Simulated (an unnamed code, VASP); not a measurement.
SiC3 in VASP and in the unnamed code

```
C Si
1.0
    -3.72456   -3.49669   -0.10481
     0.04755    3.55352    3.69836
    -5.14866    4.81298   -5.01176
C Si
18 6
Direct
  0.49011 0.98027 0.95673
  0.99360 0.99198 0.95423
  0.84367 0.15264 0.71840
  0.35788 0.16684 0.71724
  0.20994 0.24495 0.20923
  0.48185 0.48081 0.95507
  0.98032 0.49056 0.95764
  0.82927 0.64729 0.71611
  0.34483 0.63610 0.72061
  0.33030 0.14810 0.89782
  0.82665 0.15656 0.90061
  0.68653 0.32595 0.66346
  0.18605 0.31474 0.66560
  0.46159 0.48171 0.12990
  0.31873 0.64892 0.89945
  0.82653 0.65644 0.89432
  0.67359 0.81124 0.66647
  0.97798 0.99589 0.13173
  0.70183 0.30977 0.42739
  0.65650 0.80720 0.44397
  0.18819 0.25332 0.43033
  0.86769 0.57662 0.17949
  0.19456 0.81746 0.60170
  0.55691 0.89718 0.17941
```

Alike in both runs: task single point; functional PBEsol; k mesh 7 × 7 × 5; occupations gaussian, width 0.1 eV; no spin polarisation.

|  | VASP | unnamed code |
| --- | --- | --- |
| version | VASP 6.6.1 | unnamed code |
| potentials or method | VASP PAW PBE potentials, release 64 (C, Si) | scalar-relativistic, plane waves, PAW |
| plane-wave cutoff (eV) | 520 | 420 |
| valence electrons in the cell | 96 | 96 |

```tsv
	VASP	unnamed code	unnamed code less VASP
gap on the k mesh at the Fermi level (eV)	none	none	-
pressure (GPa)	0.6	0.0	-0.60
traceless stress, the component that is largest in VASP (GPa)	-0.16	-0.13	+0.033
rms of the force components (eV/Å)	0.024	0.019	-0.0052
```

VASP's potentials were made for PBE, not for PBEsol. Atom by atom the forces differ by 0.013 eV/Å (rms over components). A gap of «none» marks a metal or a gap that the smearing closes. The functional is the same, so the differences come from potentials, cutoffs and numerics.

Time and hardware:

|  | VASP | unnamed code |
| --- | --- | --- |
| wall time | not given | 72 s |
| run on | 1 core | 4 threads |
| processor | virtual AMD Turin | Arm Neoverse V2 |
| launch command | `mpirun -np 1 vasp_std > vasp.out` | `dft run input.yaml --threads 4 --pin off --max-ram 9216MiB --backend cpu --events-out ev --progress --plain --runs-dir out` |

Each time is that of a single run on a shared host, so it is rough. A time includes anything else that the run computed. The unnamed code was a development build. These times show the scale of the cost.
